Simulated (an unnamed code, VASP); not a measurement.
## One calculation of Ta2N, two programs

The input INCAR:

```
  PREC = Accurate
  ENCUT = 700
  EDIFF = 1E-6
  ISMEAR = 0
  SIGMA = 0.15
  LREAL = False
  LASPH = True
  NELM = 120
  ALGO = Normal
  ISIF = 2
  LWAVE = False
  LCHARG = False
  GGA = CA
  NBANDS = 22
  GGA_COMPAT = False
```

File KPOINTS:

```
Automatic mesh
0
Gamma
  15 15 8
```

The input POSCAR:

```
Ta2N
1.0
    3.0618406011     -0.1428348640      0.0000000000
   -1.6546189214      2.7230491749      0.0000000000
    0.0000000000      0.0000000000      5.1222640622
Ta N
2 1
Direct
    0.6666666667      0.3333333333      0.7466885012
    0.3333333333      0.6666666667      0.2533114988
    0.0000000000      0.0000000000      0.0000000000
```

Input for the unnamed code:

```yaml
crystal:
  lattice:
    - [3.0618406011, -0.142834864, 0.0]
    - [-1.6546189214, 2.7230491749, 0.0]
    - [0.0, 0.0, 5.1222640622]
  atoms:
    - { symbol: Ta, position: [0.6666666667, 0.3333333333, 0.7466885012] }
    - { symbol: Ta, position: [0.3333333333, 0.6666666667, 0.2533114988] }
    - { symbol: "N", position: [0.0, 0.0, 0.0] }
basis:
  ecutwfc: 520.0
kpoints:
  mp_grid: { grid: [15, 15, 8] }
hamiltonian:
  xc: lda
  pseudopotentials: { kind: paw, paw: { folder: soft_1 } }
scf:
  occupations: { method: gaussian, width: 0.15 }
output:
  forces: true
  stress: true
  eigenvalues: true
  write_density: true
  write_potential: true
  elf: true
  volumetric_format: npy
```

Change from the starting cell: engineering shear strain xy -0.0933, normal strain along z +0.0700.

Alike in both runs: task single point; functional LDA; k mesh 15 × 15 × 8; occupations gaussian, width 0.15 eV; no spin polarisation.

|  | VASP | unnamed code |
| --- | --- | --- |
| version | VASP 6.6.1 | unnamed code |
| potentials or method | VASP PAW LDA potentials, release 64 (Ta_sv_GW, N) | scalar-relativistic, plane waves, PAW |
| plane-wave cutoff (eV) | 700 | 520 |
| valence electrons in the cell | 31 | 31 |

The unnamed code gave:

| Item | Value |
| --- | --- |
| gap on the k mesh at the Fermi level (eV) | none |
| pressure (GPa) | -16.3 |
| traceless stress, the component that is largest in VASP (GPa) | 12.21 |
| rms of the force components (eV/Å) | 0.107 |

Question: Estimate VASP's values.

Answer: gap on the k mesh at the Fermi level (eV): none; pressure (GPa): -15.6; traceless stress, the component that is largest in VASP (GPa): 12.27; rms of the force components (eV/Å): 0.122.

The unnamed code warns that its potentials were made for another functional, while VASP's fit it. LDA's correlation is that of Perdew and Zunger in VASP and of Perdew and Wang (1992) in the unnamed code. Atom by atom the forces differ by 0.017 eV/Å (rms over components). A gap of «none» marks a metal or a gap that the smearing closes.

Spin-orbit coupling is off throughout.

Cost of the runs:

- unnamed code: 60 s of wall time on 2 threads of an Arm Neoverse N1, started by `dft run input.yaml --threads 2 --pin off --max-ram 4096MiB --backend cpu --events-out ev --progress --plain --runs-dir out`.

Each run was timed once on a host shared with other jobs, which can slow it. A time includes anything else that the run computed. The unnamed code was a development build.
